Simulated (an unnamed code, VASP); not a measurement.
## Cu2O: VASP beside the unnamed code

```
Cu O
1.0
     4.21228    0.00000    0.00000
     0.00000    4.33773    0.00000
     0.00000    0.00000    4.33773
Cu O
4 2
Direct
  0.25000 0.25000 0.25000
  0.25000 0.75000 0.75000
  0.75000 0.75000 0.25000
  0.75000 0.25000 0.75000
  0.00000 0.00000 0.00000
  0.50000 0.50000 0.50000
```

Alike in both runs: task single point; functional PBE; k mesh 8 × 8 × 8; occupations gaussian, width 0.02 eV; no spin polarisation.

```csv
,VASP,unnamed code
version,VASP 6.6.1,unnamed code
potentials or method,"VASP PAW PBE potentials, release 64 (Cu, O)","scalar-relativistic, plane waves, PAW"
plane-wave cutoff (eV),600,420
valence electrons in the cell,56,88
```

VASP gave:

| Property | Result |
| --- | --- |
| gap on the k mesh at the Fermi level (eV) | 0.44 |
| least direct gap on the mesh (eV) | 0.44 |
| pressure (GPa) | 0.8 |
| traceless stress, the component that is largest in VASP (GPa) | 0.33 |

Question: Estimate the unnamed code's values.

Answer: gap on the k mesh at the Fermi level (eV): 0.43; least direct gap on the mesh (eV): 0.43; pressure (GPa): 0.2; traceless stress, the component that is largest in VASP (GPa): 0.37.

VASP's potentials hold 56 valence electrons a cell and the unnamed code's 88, so a difference there can come from the potentials and not from the codes.

Time and hardware:

- unnamed code: 17 s of wall time on 1 thread of an AMD EPYC 7B13 (Zen 3), started by `dft run input.yaml --threads 1 --pin off --max-ram 2560MiB --backend cpu --events-out ev --progress --plain --runs-dir out`.

Each time is that of a single run on a host shared with other jobs, which can slow it. A run may also have computed things that aren't shown. The unnamed code was a development build. These times show the scale of the cost.
